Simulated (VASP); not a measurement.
H16C9O14: single point with LDA

H16C9O14:

```
C O H
1.0
     9.19492    0.00000    0.00000
     0.00000    9.19492    0.00000
     0.00000    0.00000    9.19492
C O H
9 14 16
Direct
  0.35963 0.84925 0.82926
  0.19333 0.40846 0.53796
  0.71973 0.30794 0.11803
  0.35722 0.15468 0.21537
  0.52233 0.16630 0.70982
  0.30012 0.83305 0.46989
  0.67546 0.90130 0.46982
  0.86311 0.87537 0.07104
  0.98793 0.08821 0.38297
  0.45130 0.91696 0.73065
  0.05220 0.40671 0.57255
  0.85074 0.27501 0.18739
  0.30000 0.12957 0.35937
  0.56765 0.16073 0.82696
  0.48706 0.18988 0.58708
  0.18227 0.82927 0.51839
  0.40983 0.83625 0.41051
  0.67889 0.01091 0.40776
  0.67013 0.79642 0.53664
  0.80110 0.80369 0.15531
  0.92028 0.95915 0.98973
  0.93855 0.17314 0.46319
  0.03190 0.99347 0.31594
  0.24646 0.87213 0.79935
  0.54037 0.87857 0.70215
  0.36911 0.72781 0.82250
  0.36978 0.87426 0.94959
  0.23000 0.51625 0.48298
  0.00746 0.31182 0.55876
  0.25459 0.41337 0.65005
  0.22111 0.31440 0.47618
  0.68047 0.20763 0.06380
  0.86745 0.34418 0.27113
  0.63340 0.33912 0.19169
  0.72275 0.39609 0.04624
  0.28413 0.08322 0.15525
  0.37035 0.12416 0.43126
  0.34837 0.27630 0.18867
  0.46147 0.10718 0.22452
```

```json
{
 "Program": "VASP 6.6.1",
 "Task": "single point",
 "Functional": "LDA",
 "Potentials or basis": "VASP PAW LDA potentials, release 64 (C, O, H)",
 "Cutoff": "520 eV",
 "k mesh": "1 × 1 × 1",
 "Occupations": "fermi-dirac, width 0.05 eV",
 "Spin": "no spin polarisation"
}
```

```
Pressure               : 1.0 GPa
Largest force          : 3.788 eV/Å
Band gap on the k mesh : 3.32 eV
```

Forces on the atoms (eV/Å):
```
C   -0.197 -1.696  0.847
C    2.522  2.066  1.929
C   -0.601 -1.798  0.885
C   -1.812  0.603  1.922
C   -0.576  0.744 -2.645
C   -2.803  0.173  0.683
C   -0.059  1.610 -0.965
C    0.916  2.406 -1.297
C   -0.696  0.802  1.195
O   -2.465  2.165 -0.016
O   -2.873  0.954  0.404
O    0.737  0.881  1.386
O   -2.748  0.346 -1.743
O    0.297  0.072  1.103
O    0.341 -0.572  1.774
O    0.544 -0.064  0.300
O    2.194 -0.070 -0.992
O    0.144  0.776 -0.734
O    0.082 -2.388  1.639
O    0.025 -0.417  0.018
O   -0.935 -1.919  1.372
O   -0.228  0.556  0.306
O    0.750 -1.707 -1.846
H   -0.111  0.240 -0.142
H    2.106 -1.857 -0.116
H    0.022  0.376 -0.012
H    0.460  0.358 -0.815
H   -0.600 -1.202  0.246
H    0.088 -0.076 -0.162
H    0.056 -0.347 -1.468
H    0.934 -0.858 -0.807
H    0.182  0.303 -0.169
H   -0.225 -0.887 -1.136
H   -0.559 -0.038  0.887
H    0.559  1.446 -1.728
H    0.033  0.253 -1.071
H    2.342  0.221  1.900
H    0.358 -1.340 -0.072
H    1.796 -0.114 -0.860
```

Stress tensor (GPa, compression positive):
```
 2.17 -0.74 -0.32
-0.74  0.67  0.40
-0.32  0.40  0.18
```

Levels at points of the mesh, in eV from the valence-band top:
```
           k point  band 66  band 67  band 68  band 69  band 70  band 71
(0.00, 0.00, 0.00)    -0.82    -0.75     0.00     3.32     4.24     4.35
```

It took 87 s on 1 thread of Intel(R) Xeon(R) Platinum 8559C (Emerald Rapids) (shared host), peak memory 0.47 GiB.

Caveat: the k points lie up to 0.68 Å⁻¹ apart.
